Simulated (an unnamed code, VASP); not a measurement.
One calculation of Al2Fe, two programs

```
CELL_PARAMETERS angstrom
7.27410 0.00000 0.00000
0.00000 7.27410 0.00000
0.00000 0.00000 3.63705
ATOMIC_POSITIONS crystal
Fe 0.99799 0.24821 0.49151
Fe 0.25168 0.00549 0.50100
Fe 0.50601 0.24967 0.50780
Fe 0.49996 0.50577 0.00008
Fe 0.75467 0.49803 0.49804
Al 0.24719 0.25084 0.00057
Al 0.99363 0.49511 0.00643
Al 0.99328 0.75016 0.51104
Al 0.25038 0.50295 0.50556
Al 0.24974 0.75150 0.99753
Al 0.50624 0.00067 0.01138
Al 0.75410 0.99995 0.51354
Al 0.75530 0.24881 0.00690
Al 0.49740 0.74962 0.48776
Al 0.74709 0.74935 0.99090
```

Alike in both runs: task single point; functional PBE; k mesh 1 × 1 × 1; collinear spin.

```csv
,VASP,unnamed code
version,VASP 6.6.1,unnamed-code development build
potentials or method,"VASP PAW PBE potentials, release 64 (Fe, Al)","PAW hard, scalar-relativistic"
plane-wave cutoff (eV),600,900
occupations,"fermi-dirac, width 0.1 eV",fermi-dirac
```

|  | VASP | unnamed code | unnamed code less VASP |
| --- | --- | --- | --- |
| net moment per atom (μB) | 0.34 | 0.34 | 0.000 |
| size of the moment on the site where the two differ most (μB) | 0.03 | 0.10 | +0.069 |

Site moments also hang on the region over which each program counts them. The unnamed code's warnings: stability check not made.

The k mesh is coarse, so the values compare programs but aren't converged.
